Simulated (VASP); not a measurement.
# CdOs3N (Pm-3m) in VASP: single point with PBE

Aim: the single point of CdOs3N with PBE.

Program: VASP 6.6.1. These are calculated values, not measurements. Logs are shortened: lines on timing, memory, paths and dates and some standing lists are left out, and cuts for length are marked.

### Step 1. The cell of the first run

Symmetry: Pm-3m, No. 221, cubic system. Conventional cell: a = 3.972 Å, b = 3.972 Å, c = 3.972 Å, α = 90.00°, β = 90.00°, γ = 90.00°. Cd (site symmetry m-3m) has 12 Os at 2.81 Å and 8 N at 3.44 Å within 3.7 Å. Within 2.6 Å of Os (site symmetry 4/mmm) lie 2 N at 1.99 Å. N (site symmetry m-3m) has 6 Os at 1.99 Å within 2.6 Å.

### Step 2. Single point, PBE

INCAR reads:

```
SYSTEM = CdOs3N
PREC = Accurate ; ENCUT = 600
EDIFF = 1E-6 ; ISMEAR = -1
SIGMA = 0.1 ; LREAL = .FALSE.
LASPH = .TRUE. ; NELM = 120
ALGO = Normal ; ISIF = 2
LWAVE = .FALSE. ; LCHARG = .FALSE.
GGA = PE ; NBANDS = 28
GGA_COMPAT = .FALSE.
```

KPOINTS reads:

```
regular mesh
0
G
  5 5 5
  0 0 0
```

POSCAR reads:

```
CdOs3N
1.0
    3.9716570000      0.0000000000      0.0000000000
    0.0000000000      3.9716570000      0.0000000000
    0.0000000000      0.0000000000      3.9716570000
Cd Os N
1 3 1
Direct
    0.0000000000      0.0000000000      0.0000000000
    0.0000000000      0.5000000000      0.5000000000
    0.5000000000      0.0000000000      0.5000000000
    0.5000000000      0.5000000000      0.0000000000
    0.5000000000      0.5000000000      0.5000000000
```

Potentials or basis: VASP PAW PBE potentials, release 64 (Cd, Os, N).

On the command line:

```
$ cat potpaw_PBE.64/Cd/POTCAR potpaw_PBE.64/Os/POTCAR potpaw_PBE.64/N/POTCAR > POTCAR
$ mpirun -np 1 vasp_std > vasp.out
```

OUTCAR:

```text
SYSTEM = CdOs3N
   PREC = Accurate
   ENCUT = 600
   EDIFF = 1E-6
   ISMEAR = -1
   LREAL = .FALSE.
   LASPH = .TRUE.
   NELM = 120
   ISIF = 2
   GGA = PE

 ion  position               nearest neighbor table
   1  0.000  0.000  0.000-   2 2.81   3 2.81   4 2.81   2 2.81   3 2.81   2 2.81   4 2.81   2 2.81
                             3 2.81   4 2.81   3 2.81   4 2.81
   2  0.000  0.500  0.500-   5 1.99   5 1.99   4 2.81   1 2.81   1 2.81   4 2.81   1 2.81   3 2.81
                             1 2.81   3 2.81   4 2.81   3 2.81   4 2.81   3 2.81
   3  0.500  0.000  0.500-   5 1.99   5 1.99   4 2.81   1 2.81   1 2.81   4 2.81   2 2.81   4 2.81
                             2 2.81   4 2.81   1 2.81   2 2.81   1 2.81   2 2.81
   4  0.500  0.500  0.000-   5 1.99   5 1.99   3 2.81   1 2.81   2 2.81   3 2.81   2 2.81   1 2.81
                             3 2.81   3 2.81   1 2.81   2 2.81   2 2.81   1 2.81
   5  0.500  0.500  0.500-   2 1.99   3 1.99   4 1.99   4 1.99   3 1.99   2 1.99

  LATTYP: Found a simple cubic cell.
 ALAT       =     3.9716570000

  Lattice vectors:

 A1 = (   3.9716570000,   0.0000000000,   0.0000000000)
 A2 = (   0.0000000000,   3.9716570000,   0.0000000000)
 A3 = (   0.0000000000,   0.0000000000,   3.9716570000)

Analysis of symmetry for initial positions (statically):
=====================================================================
 Subroutine PRICEL returns:
 Original cell was already a primitive cell.

 Routine SETGRP: Setting up the symmetry group for a
 simple cubic supercell.

 Subroutine GETGRP returns: Found 48 space group operations
 (whereof 48 operations were pure point group operations)
 out of a pool of 48 trial point group operations.

The static configuration has the point symmetry O_h .

Analysis of symmetry for dynamics (positions and initial velocities):
=====================================================================
 Subroutine PRICEL returns:
 Original cell was already a primitive cell.

 Routine SETGRP: Setting up the symmetry group for a
 simple cubic supercell.

 Subroutine GETGRP returns: Found 48 space group operations
 (whereof 48 operations were pure point group operations)
 out of a pool of 48 trial point group operations.

The dynamic configuration has the point symmetry O_h .

 Subroutine INISYM returns: Found 48 space group operations
 (whereof 48 operations are pure point group operations),
 and found     1 'primitive' translations

[... 86 lines left out ...]
   LREAL  =      F    real-space projection
   EDIFFG = 0.1E-04   stopping-criterion for IOM
   NSW    =      0    number of steps for IOM
   IBRION =     -1    ionic relax: 0-MD 1-quasi-New 2-CG
   NFREE  =      0    steps in history (QN), initial steepest desc. (CG)
   ISIF   =      2    stress and relaxation
   ISYM   =      2    0-nonsym 1-usesym 2-fastsym
   POTIM  = 0.5000    time-step for ionic-motion
   TEBEG  =    0.0;   TEEND  =   0.0 temperature during run
   PSTRESS=    0.0 pullay stress
   NELECT =      41.0000    total number of electrons
   NUPDOWN=      -1.0000    fix difference up-down
   EMIN   =  10.00;   EMAX   =-10.00  energy-range for DOS
   EFERMI =   0.00;   METHOD = LEGACY
   ISMEAR =    -1;   SIGMA  =   0.10  broadening in eV -4-tet -1-fermi 0-gaus
   EFERMI_NEDOS =   21; number of points for ismear=-14 and -15
   IALGO  =     38    algorithm
   IMIX   =      4    mixing-type and parameters
     AMIX     =   0.40;   BMIX     =  1.00
     AMIX_MAG =   1.60;   BMIX_MAG =  1.00
  volume/ion in A,a.u.               =      12.53        84.56
  Fermi-wavevector in a.u.,A,eV,Ry     =   1.421339  2.685942 27.486557  2.020205
  Thomas-Fermi vector in A             =   2.542159
   LORBIT       =      0    0 simple, 1 ext, 2 COOP (PROOUT), +10 PAW based schemes
   GGA     = PE    functional components
   LHFCALC =     F    Hartree Fock is set to
   AEXX    =    0.0000 exact exchange contribution
   IVDW    =     0    specifies the selected vdW correction
   LEPSILON=     F    determine dielectric tensor
   LRPA    =     F    only Hartree local field effects (RPA)
 non-spin polarized calculation
  energy-cutoff  :      600.00
  volume of cell :       62.65
 maximum number of plane-waves:      2103
 NGX is ok and might be reduce to    32

 number of electron      41.0000019 magnetization

 Free energy of the ion-electron system (eV)
  ---------------------------------------------------
  ext. energy  EPLUGINS =         0.00000000
  ---------------------------------------------------
  free energy    TOTEN  =       -38.16962200 eV

  energy without entropy =      -38.03637383  energy(sigma->0) =      -38.10299792

 E-fermi :   8.7056     XC(G=0): -13.7187

 val. band max:        8.6935627636   @ k =   0.4000   0.2000   0.0000
 cond. band min:       8.7594776368   @ k =   0.4000   0.2000   0.0000
 fundamental gap:      0.0659148732
 Fermi energy:         8.7055814412

 k-point     1 :       0.0000    0.0000    0.0000
  band No.  band energies     occupation
      1     -11.8433      2.00000
      2      -0.9845      2.00000
      3      -0.8706      2.00000
      4      -0.8706      2.00000
      5      -0.6523      2.00000
      6      -0.6523      2.00000
[... 299 lines left out ...]
     27      12.5252      0.00000
     28      15.3046      0.00000

------------------------ aborting loop because EDIFF is reached ----------------------------------------

  FORCE on cell =-STRESS in cart. coord.  units (eV):
  Direction    XX          YY          ZZ          XY          YZ          ZX
  --------------------------------------------------------------------------------------
  -------------------------------------------------------------------------------------
  Total       15.3650336     15.3650336     15.3650336      0.0000000      0.0000000     -0.0000000
  in kB      392.9423995    392.9423995    392.9423995      0.0000000      0.0000000     -0.0000000
  external PRESSURE =     392.9423995 kB  Pullay stress =       0.0000000 kB

 VOLUME and BASIS-vectors are now :
 -----------------------------------------------------------------------------
  energy-cutoff  :      600.00
  volume of cell :       62.65
      direct lattice vectors                 reciprocal lattice vectors
     3.971657000  0.000000000  0.000000000     0.251784079  0.000000000  0.000000000
     0.000000000  3.971657000  0.000000000     0.000000000  0.251784079  0.000000000
     0.000000000  0.000000000  3.971657000     0.000000000  0.000000000  0.251784079

 POSITION                                       TOTAL-FORCE (eV/Angst)
 -----------------------------------------------------------------------------------
      0.00000      0.00000      0.00000         0.000000      0.000000      0.000000
      0.00000      1.98583      1.98583         0.000000      0.000000      0.000000
      1.98583      0.00000      1.98583         0.000000      0.000000      0.000000
      1.98583      1.98583      0.00000         0.000000      0.000000      0.000000
      1.98583      1.98583      1.98583         0.000000      0.000000      0.000000
 -----------------------------------------------------------------------------------
    total drift:                                0.000000     -0.000000     -0.000000

  FREE ENERGIE OF THE ION-ELECTRON SYSTEM (eV)
  ---------------------------------------------------
  free  energy   TOTEN  =       -38.1696220046 eV

  energy  without entropy=      -38.0363738267  energy(sigma->0) =      -38.10299792
```

stdout:

```text
POSCAR found type information on POSCAR CdOsN
 POSCAR found :  3 types and       5 ions
 scaLAPACK will be used
 LDA part: xc-table for (Slater+PW92), standard interpolation
 POSCAR, INCAR and KPOINTS ok, starting setup
 FFT: planning ... GRIDC
 FFT: planning ... GRID_SOFT
 FFT: planning ... GRID
 WAVECAR not read
 entering main loop
```

Run time: 17 s. Hardware: 1 thread of Intel Xeon 8481C, shared host; peak memory 0.19 GiB.

Results:

| Item | Value |
| --- | --- |
| Free energy | -38.1696 eV |
| Pressure | 39.3 GPa |
| Band gap on the k mesh | zero (an odd number of electrons rules out a gap without spin polarisation) |

Caveat: the cell stands under pressure; spin-orbit coupling is left out, which moves the levels of the heavy elements.

The gap in the log of VASP goes by the Fermi energy; the results here count the filled bands.